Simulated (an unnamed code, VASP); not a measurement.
# One calculation of Ba2Nb, two programs

```
Ba Nb
1.0
     0.00000    3.54714    3.54714
     3.54714    0.00000    3.54714
     3.54714    3.54714    0.00000
Ba Nb
2 1
Direct
  0.25000 0.25000 0.25000
  0.75000 0.75000 0.75000
  0.00000 0.00000 0.00000
```

Alike in both runs: task relaxation of cell and atoms; functional PBE; k mesh 4 × 4 × 4; occupations gaussian, width 0.1 eV; no spin polarisation.

|  | VASP | unnamed code |
| --- | --- | --- |
| version | VASP 6.6.1 | unnamed code |
| potentials or method | VASP PAW PBE potentials, release 64 (Ba_sv, Nb_sv), cutoff 600 eV | scalar-relativistic, plane waves, PAW |
| valence electrons in the cell | 33 | 33 |

|  | VASP | unnamed code | unnamed code less VASP |
| --- | --- | --- | --- |
| gap on the k mesh at the Fermi level, each at its own relaxed structure (eV) | none | none | - |
| relaxed volume (Å³/atom) | 44.67 | 43.12 | -1.557 |
| relaxed cell length with the largest relative difference (Å) | 5.744 | 5.677 | -0.0675 |

A gap of «none» marks a metal or a gap that the smearing closes.

The k mesh is coarse, so the values compare programs but aren't converged. Spin-orbit coupling is off throughout. Noted on VASP's run: the volume moved by over 15 %.

Cost of the runs:

- unnamed code: 9.4 s of wall time on 1 thread of an Arm Neoverse V2, started by `dft run input.yaml --threads 1 --pin off --max-ram 2560MiB --backend cpu --events-out ev --progress --plain --runs-dir out`.

Each run was timed once on a shared host, so it is rough. The unnamed code's time covers its whole relaxation, of 7 steps. The unnamed code was a development build.
